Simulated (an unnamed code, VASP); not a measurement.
# One calculation of NaI, two programs

File POSCAR:

```
NaI
1.0
    5.1456666613      0.0000000000      0.0000000000
   -2.5728333307      4.4562780481      0.0000000000
    0.0000000000      0.0000000000      6.6206282234
Na I
2 2
Direct
    0.3333333333      0.6666666667     -0.0625515885
    0.6666666667      0.3333333333      0.4374484115
    0.3333333333      0.6666666667      0.4375515885
    0.6666666667      0.3333333333      0.9375515885
```

INCAR.step1

```
SYSTEM = NaI
PREC = Accurate ; ENCUT = 520
ISMEAR = 0 ; SIGMA = 0.01
LREAL = .False. ; LASPH = .True.
NELM = 60 ; NBANDS = 22
GGA = PE ; ALGO = Normal
EDIFF = 1E-4 ; LWAVE = .True.
LCHARG = .False.
```

File INCAR.step2:

```
SYSTEM = NaI
PREC = Accurate ; ENCUT = 520
EDIFF = 1E-6 ; ISMEAR = 0
SIGMA = 0.01 ; LREAL = .False.
LASPH = .True. ; NELM = 60
ALGO = Normal ; ISIF = 2
LWAVE = .False. ; LCHARG = .False.
METAGGA = R2SCAN ; LMIXTAU = .True.
NBANDS = 22 ; ISTART = 1
```

KPOINTS

```
Automatic mesh
0
Gamma
  6 6 4
  0 0 0
```

Input for the unnamed code:

```yaml
crystal:
  lattice:
    - [5.1456666613, 0.0, 0.0]
    - [-2.5728333307, 4.4562780481, 0.0]
    - [0.0, 0.0, 6.6206282234]
  atoms:
    - { symbol: Na, position: [0.3333333333, 0.6666666667, -0.0625515885] }
    - { symbol: Na, position: [0.6666666667, 0.3333333333, 0.4374484115] }
    - { symbol: I, position: [0.3333333333, 0.6666666667, 0.4375515885] }
    - { symbol: I, position: [0.6666666667, 0.3333333333, 0.9375515885] }
kpoints:
  mp_grid: { grid: [6, 6, 4] }
  band_path:
    path:
      - [0.0, 0.0, 0.0]
      - [0.5, 0.0, 0.0]
      - [0.3333333333, 0.3333333333, 0.0]
      - [0.0, 0.0, 0.5]
      - [0.5, 0.0, 0.5]
      - [0.3333333333, 0.3333333333, 0.5]
    npoints: 1
hamiltonian:
  xc: r2scan
scf:
  occupations: { method: fixed }
  n_extra_bands: 5
output:
  forces: true
  stress: true
  eigenvalues: true
```

Change from the starting cell: epitaxial_xy strain -5.0%.

Alike in both runs: task single point; functional r2SCAN; k mesh 6 × 6 × 4; no spin polarisation.

```csv
,VASP,unnamed code
version,VASP 6.6.1,unnamed code
potentials or method,"VASP PAW PBE potentials, release 64 (Na_pv, I)","plane waves, PAW"
plane-wave cutoff (eV),520,500
occupations,"gaussian, width 0.01 eV",fixed
valence electrons in the cell,28,52
```

VASP gave:

| Item | Value |
| --- | --- |
| gap on the k mesh at the Fermi level (eV) | 4.24 |
| pressure (GPa) | 1.3 |
| traceless stress, the component that is largest in VASP (GPa) | -1.35 |
| rms of the force components (eV/Å) | 0.006 |

Question: Which values does the unnamed code return?

Answer: gap on the k mesh at the Fermi level (eV): 4.24; pressure (GPa): 1.4; traceless stress, the component that is largest in VASP (GPa): -1.33; rms of the force components (eV/Å): 0.000.

VASP's potentials were made for PBE, not for r2SCAN. Atom by atom the forces differ by 0.005 eV/Å (rms over components). VASP's potentials hold 28 valence electrons a cell and the unnamed code's 52, so a difference there can come from the potentials and not from the codes.

Spin-orbit coupling is off throughout.

How long it took:

- unnamed code: 11 s of wall time on 4 threads of an AMD EPYC (Zen 3), started by `dft run input.yaml --threads 4 --pin off --max-ram 4608MiB --backend cpu --events-out ev --progress --plain --runs-dir out`.

Each run was timed once on a host shared with other jobs, which can slow it. A time includes anything else that the run computed. The unnamed code was a development build. These times show the scale of the cost.
